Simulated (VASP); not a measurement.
# ZnS (P6_3mc) in VASP: single point with r2SCAN

Aim: the single point of ZnS with r2SCAN.

All numbers are computed with VASP 6.6.1; they aren't measurements. Logs are shortened: lines on timing, memory, paths and dates and some standing lists are left out, and cuts for length are marked.

**1. The cell of the first run**

It takes space group P6_3mc (No. 186, hexagonal). Conventional cell: a = 3.845 Å, b = 3.845 Å, c = 6.210 Å, α = 90.00°, β = 90.00°, γ = 120.00°. Zn (site symmetry 3m) has 4 S at 2.34 to 2.35 Å within 3.1 Å. S (site symmetry 3m) has 4 Zn at 2.34 to 2.35 Å within 3.1 Å.

**2. Single point, r2SCAN**

POSCAR

```
ZnS
1.0
    3.8454923825      0.0000000000      0.0000000000
   -1.9227461912      3.3302940933      0.0000000000
    0.0000000000      0.0000000000      6.2096782797
Zn S
2 2
Direct
    0.3333333333      0.6666666667     -0.0010723570
    0.6666666667      0.3333333333      0.4989276430
    0.3333333333      0.6666666667      0.3760723570
    0.6666666667      0.3333333333      0.8760723570
```

INCAR.step1

```
SYSTEM = ZnS
  PREC = Accurate
  ENCUT = 550
  ISMEAR = 0
  SIGMA = 0.01
  LREAL = .False.
  LASPH = .True.
  NELM = 120
  NBANDS = 26
  GGA = PE
  ALGO = Normal
  EDIFF = 1E-5
  LWAVE = .True.
  LCHARG = .False.
  GGA_COMPAT = .False.
```

INCAR.step2

```
SYSTEM = ZnS
  PREC = Accurate
  ENCUT = 550
  EDIFF = 1E-6
  ISMEAR = 0
  SIGMA = 0.01
  LREAL = .False.
  LASPH = .True.
  NELM = 120
  ALGO = Normal
  ISIF = 2
  LWAVE = .False.
  LCHARG = .False.
  METAGGA = R2SCAN
  LMIXTAU = .True.
  NBANDS = 26
  ISTART = 1
  GGA_COMPAT = .False.
```

KPOINTS

```
regular mesh
0
Gamma
  6 6 4
  0 0 0
```

Potentials or basis: VASP PAW PBE potentials, release 64 (Zn, S).

The run is started by

```sh
$ cat potpaw_PBE.64/Zn/POTCAR potpaw_PBE.64/S/POTCAR > POTCAR
$ cp INCAR.step1 INCAR
$ mpirun -np 1 vasp_std > vasp.out
$ cp INCAR.step2 INCAR
$ mpirun -np 1 vasp_std > vasp.out
```

OUTCAR:

```text
SYSTEM = ZnS
   PREC = Accurate
   ENCUT = 550
   EDIFF = 1E-6
   ISMEAR = 0
   LREAL = .False.
   LASPH = .True.
   NELM = 120
   ISIF = 2
   METAGGA = R2SCAN
   ISTART = 1

 ion  position               nearest neighbor table
   1  0.333  0.667  0.999-   3 2.34   4 2.35   4 2.35   4 2.35
   2  0.667  0.333  0.499-   4 2.34   3 2.35   3 2.35   3 2.35
   3  0.333  0.667  0.376-   1 2.34   2 2.35   2 2.35   2 2.35
   4  0.667  0.333  0.876-   2 2.34   1 2.35   1 2.35   1 2.35

  LATTYP: Found a hexagonal cell.
 ALAT       =     3.8454923825
 C/A-ratio  =     1.6147940659

  Lattice vectors:

 A1 = (   3.8454923825,   0.0000000000,   0.0000000000)
 A2 = (  -1.9227461912,   3.3302940933,   0.0000000000)
 A3 = (   0.0000000000,   0.0000000000,   6.2096782797)

Analysis of symmetry for initial positions (statically):
=====================================================================
 Subroutine PRICEL returns:
 Original cell was already a primitive cell.

 Routine SETGRP: Setting up the symmetry group for a
 hexagonal supercell.

 Subroutine GETGRP returns: Found 12 space group operations
 (whereof  6 operations were pure point group operations)
 out of a pool of 24 trial point group operations.

The static configuration has the point symmetry C_3v.
 The point group associated with its full space group is C_6v.

Analysis of symmetry for dynamics (positions and initial velocities):
=====================================================================
 Subroutine PRICEL returns:
 Original cell was already a primitive cell.

 Routine SETGRP: Setting up the symmetry group for a
 hexagonal supercell.

 Subroutine GETGRP returns: Found 12 space group operations
 (whereof  6 operations were pure point group operations)
 out of a pool of 24 trial point group operations.

The dynamic configuration has the point symmetry C_3v.
 The point group associated with its full space group is C_6v.

 Subroutine INISYM returns: Found 12 space group operations
 (whereof  6 operations are pure point group operations),
 and found     1 'primitive' translations

----------------------------------------------------------------------------------------

                                     Primitive cell

  volume of cell :      79.5250

  direct lattice vectors                    reciprocal lattice vectors
     3.845492382  0.000000000  0.000000000     0.260044723  0.150136891  0.000000000
    -1.922746191  3.330294093  0.000000000     0.000000000  0.300273781  0.000000000
     0.000000000  0.000000000  6.209678280     0.000000000  0.000000000  0.161038939

  length of vectors
     3.845492382  3.845492382  6.209678280     0.300273781  0.300273781  0.161038939

  position of ions in fractional coordinates (direct lattice)
     0.333333333  0.666666667  0.998927643
     0.666666667  0.333333333  0.498927643
     0.333333333  0.666666667  0.376072357
     0.666666667  0.333333333  0.876072357

  ion indices of the primitive-cell ions
   primitive index   ion index
                 1           1
                 2           2
                 3           3
                 4           4

----------------------------------------------------------------------------------------

 KPOINTS: regular mesh

Automatic generation of k-mesh.
 Grid dimensions read from file:
 generate k-points for:    6    6    4

 Generating k-lattice:

  Cartesian coordinates                     Fractional coordinates (reciprocal lattice)
     0.043340787  0.025022815  0.000000000     0.166666667  0.000000000  0.000000000
     0.000000000  0.050045630  0.000000000     0.000000000  0.166666667  0.000000000
     0.000000000  0.000000000  0.040259735     0.000000000  0.000000000  0.250000000

  Length of vectors
     0.050045630  0.050045630  0.040259735

  Shift w.r.t. Gamma in fractional coordinates (k-lattice)
     0.000000000  0.000000000  0.000000000

 Subroutine IBZKPT returns following result:
 ===========================================

 Found     21 irreducible k-points:

 Following reciprocal coordinates:
            Coordinates               Weight
  0.000000  0.000000  0.000000      1.000000
  0.166667 -0.000000  0.000000      6.000000
  0.333333  0.000000  0.000000      6.000000
  0.500000  0.000000  0.000000      3.000000
  0.166667  0.166667  0.000000      6.000000
  0.333333  0.166667  0.000000     12.000000
[... 13 lines left out ...]
  0.333333  0.166667  0.500000     12.000000
  0.333333  0.333333  0.500000      2.000000
   k-points           NKPTS =     21   k-points in BZ     NKDIM =     21   number of bands    NBANDS=     26
   number of dos      NEDOS =    301   number of ions     NIONS =      4
   total plane-waves  NPLWV =  43200
   dimension x,y,z NGX =    30 NGY =   30 NGZ =   48
   dimension x,y,z NGXF=    60 NGYF=   60 NGZF=   96
   ions per type =               2   2
   NGX,Y,Z   is equivalent  to a cutoff of  12.97, 12.97, 12.85 a.u.
   NGXF,Y,Z  is equivalent  to a cutoff of  25.94, 25.94, 25.70 a.u.
 SYSTEM =  ZnS
   PREC   = accura    normal or accurate (medium, high low for compatibility)
   ISTART =      1    job   : 0-new  1-cont  2-samecut
   ICHARG =      0    charge: 1-file 2-atom 10-const
   ISPIN  =      1    spin polarized calculation?
   LNONCOLLINEAR =      F non collinear calculations
   LSORBIT =      F    spin-orbit coupling
   LASPH  =      T    aspherical Exc in radial PAW
   ENCUT  =  550.0 eV  40.42 Ry    6.36 a.u.   7.35  7.35 11.87*2*pi/ulx,y,z
   NELM   =    120;   NELMIN=  2; NELMDL=  0     # of ELM steps
   EDIFF  = 0.1E-05   stopping-criterion for ELM
   LREAL  =      F    real-space projection
   EDIFFG = 0.1E-04   stopping-criterion for IOM
   NSW    =      0    number of steps for IOM
   IBRION =     -1    ionic relax: 0-MD 1-quasi-New 2-CG
   NFREE  =      0    steps in history (QN), initial steepest desc. (CG)
   ISIF   =      2    stress and relaxation
   ISYM   =      2    0-nonsym 1-usesym 2-fastsym
   POTIM  = 0.5000    time-step for ionic-motion
   TEBEG  =    0.0;   TEEND  =   0.0 temperature during run
   PSTRESS=    0.0 pullay stress
   NELECT =      36.0000    total number of electrons
   NUPDOWN=      -1.0000    fix difference up-down
   EMIN   =  10.00;   EMAX   =-10.00  energy-range for DOS
   EFERMI =   0.00;   METHOD = LEGACY
   ISMEAR =     0;   SIGMA  =   0.01  broadening in eV -4-tet -1-fermi 0-gaus
   EFERMI_NEDOS =   21; number of points for ismear=-14 and -15
   IALGO  =     38    algorithm
   IMIX   =      4    mixing-type and parameters
     AMIX     =   0.40;   BMIX     =  1.00
     AMIX_MAG =   1.60;   BMIX_MAG =  1.00
  volume/ion in A,a.u.               =      19.88       134.17
  Fermi-wavevector in a.u.,A,eV,Ry     =   1.257017  2.375418 21.498450  1.580091
  Thomas-Fermi vector in A             =   2.390697
   LORBIT       =      0    0 simple, 1 ext, 2 COOP (PROOUT), +10 PAW based schemes
   METAGGA = R2SCAN    functional components
   LHFCALC =     F    Hartree Fock is set to
   AEXX    =    0.0000 exact exchange contribution
   IVDW    =     0    specifies the selected vdW correction
   LEPSILON=     F    determine dielectric tensor
   LRPA    =     F    only Hartree local field effects (RPA)
 non-spin polarized calculation
 Gauss-broadening in eV      SIGMA  =   0.01
  energy-cutoff  :      550.00
  volume of cell :       79.52
 maximum number of plane-waves:      2364
 NGX is ok and might be reduce to    30

 number of electron      36.0000002 magnetization

 Free energy of the ion-electron system (eV)
  ---------------------------------------------------
  ext. energy  EPLUGINS =         0.00000000
  ---------------------------------------------------
  free energy    TOTEN  =       -37.71254807 eV

  energy without entropy =      -37.71254807  energy(sigma->0) =      -37.71254807

 E-fermi :   1.8653     XC(G=0): -10.2362

 val. band max:        1.7523944558   @ k =   0.0000   0.0000   0.0000
 cond. band min:       4.5105178133   @ k =   0.0000   0.0000   0.0000
 fundamental gap:      2.7581233576
 Fermi energy:         1.8652539472

 k-point     1 :       0.0000    0.0000    0.0000
  band No.  band energies     occupation
      1     -11.8668      2.00000
      2     -10.9026      2.00000
      3      -4.6881      2.00000
      4      -4.6843      2.00000
      5      -4.6843      2.00000
      6      -4.5968      2.00000
[... 18 lines left out ...]
     25       9.9655      0.00000
     26      11.6709      0.00000

 k-point     2 :       0.1667   -0.0000    0.0000
  band No.  band energies     occupation
      1     -11.6861      2.00000
      2     -10.8094      2.00000
      3      -4.6940      2.00000
      4      -4.6488      2.00000
      5      -4.6482      2.00000
      6      -4.5698      2.00000
[... 18 lines left out ...]
     25      10.5153      0.00000
     26      10.7967      0.00000

 k-point     3 :       0.3333    0.0000    0.0000
  band No.  band energies     occupation
      1     -11.2532      2.00000
      2     -10.6475      2.00000
      3      -4.6736      2.00000
      4      -4.5893      2.00000
      5      -4.5765      2.00000
      6      -4.4433      2.00000
[... 18 lines left out ...]
     25      11.0759      0.00000
     26      12.0614      0.00000

 k-point     4 :       0.5000    0.0000    0.0000
  band No.  band energies     occupation
      1     -10.9543      2.00000
      2     -10.6209      2.00000
      3      -4.6594      2.00000
      4      -4.5689      2.00000
      5      -4.4183      2.00000
      6      -4.4016      2.00000
[... 18 lines left out ...]
     25      11.4173      0.00000
     26      13.8748      0.00000
[... 409 lines left out ...]
      1     -11.0417      2.00000
      2     -11.0417      2.00000
      3      -4.6500      2.00000
      4      -4.6500      2.00000
      5      -4.5554      2.00000
      6      -4.5554      2.00000
[... 18 lines left out ...]
     25      10.6945      0.00000
     26      10.6945      0.00000

 k-point    20 :       0.3333    0.1667    0.5000
  band No.  band energies     occupation
      1     -10.7818      2.00000
      2     -10.7818      2.00000
      3      -4.6102      2.00000
      4      -4.6102      2.00000
      5      -4.4820      2.00000
      6      -4.4820      2.00000
[... 18 lines left out ...]
     25      11.3851      0.00000
     26      11.3851      0.00000

 k-point    21 :       0.3333    0.3333    0.5000
  band No.  band energies     occupation
      1     -10.6928      2.00000
      2     -10.6928      2.00000
      3      -4.5445      2.00000
      4      -4.5445      2.00000
      5      -4.5010      2.00000
      6      -4.5010      2.00000
[... 18 lines left out ...]
     25      11.9833      0.00000
     26      11.9833      0.00000

------------------------ aborting loop because EDIFF is reached ----------------------------------------

  FORCE on cell =-STRESS in cart. coord.  units (eV):
  Direction    XX          YY          ZZ          XY          YZ          ZX
  --------------------------------------------------------------------------------------
  -------------------------------------------------------------------------------------
  Total       -0.7664275     -0.7664275      0.0229780     -0.0000000      0.0000000      0.0000000
  in kB      -15.4410916    -15.4410916      0.4629349     -0.0000000      0.0000000      0.0000000
  external PRESSURE =     -10.1397494 kB  Pullay stress =       0.0000000 kB

 VOLUME and BASIS-vectors are now :
 -----------------------------------------------------------------------------
  energy-cutoff  :      550.00
  volume of cell :       79.52
      direct lattice vectors                 reciprocal lattice vectors
     3.845492382  0.000000000  0.000000000     0.260044723  0.150136891  0.000000000
    -1.922746191  3.330294093  0.000000000     0.000000000  0.300273781  0.000000000
     0.000000000  0.000000000  6.209678280     0.000000000  0.000000000  0.161038939

 POSITION                                       TOTAL-FORCE (eV/Angst)
 -----------------------------------------------------------------------------------
     -0.00000      2.22020      6.20302         0.000000      0.000000      0.001353
      1.92275      1.11010      3.09818        -0.000000      0.000000      0.001353
     -0.00000      2.22020      2.33529         0.000000     -0.000000     -0.001353
      1.92275      1.11010      5.44013        -0.000000      0.000000     -0.001353
 -----------------------------------------------------------------------------------
    total drift:                               -0.000000     -0.000000     -0.004590

  FREE ENERGIE OF THE ION-ELECTRON SYSTEM (eV)
  ---------------------------------------------------
  free  energy   TOTEN  =       -37.7125480750 eV

  energy  without entropy=      -37.7125480750  energy(sigma->0) =      -37.71254807
```

It took 3.6 min on 1 thread of Intel Xeon 8481C, shared host; peak memory 0.22 GiB.

What came out:

```yaml
Free_energy: -37.7125 eV
Pressure: -1.0 GPa
Band_gap_on_the_k_mesh: 2.76 eV
```

Levels at points of the mesh, in eV from the valence-band top:
| k point | band 14 | band 15 | band 16 | band 17 | band 18 | band 19 | band 20 | band 21 | band 22 | band 23 |
| --- | --- | --- | --- | --- | --- | --- | --- | --- | --- | --- |
| (0.00, 0.00, 0.00) | -0.93 | -0.93 | -0.01 | 0.00 | 0.00 | 2.76 | 3.47 | 6.76 | 6.76 | 7.27 |
| (0.50, 0.00, 0.00) | -4.08 | -3.24 | -2.28 | -1.63 | -0.88 | 4.00 | 4.79 | 5.56 | 7.42 | 8.09 |
| (0.00, 0.00, 0.50) | -2.77 | -0.48 | -0.48 | -0.48 | -0.48 | 4.01 | 4.01 | 7.21 | 7.21 | 7.21 |
| (0.50, 0.00, 0.50) | -4.86 | -1.63 | -1.63 | -1.55 | -1.55 | 4.02 | 4.02 | 5.70 | 5.70 | 9.42 |

Caveat: the PAW data sets were made with another functional, which shifts forces and pressure a little.
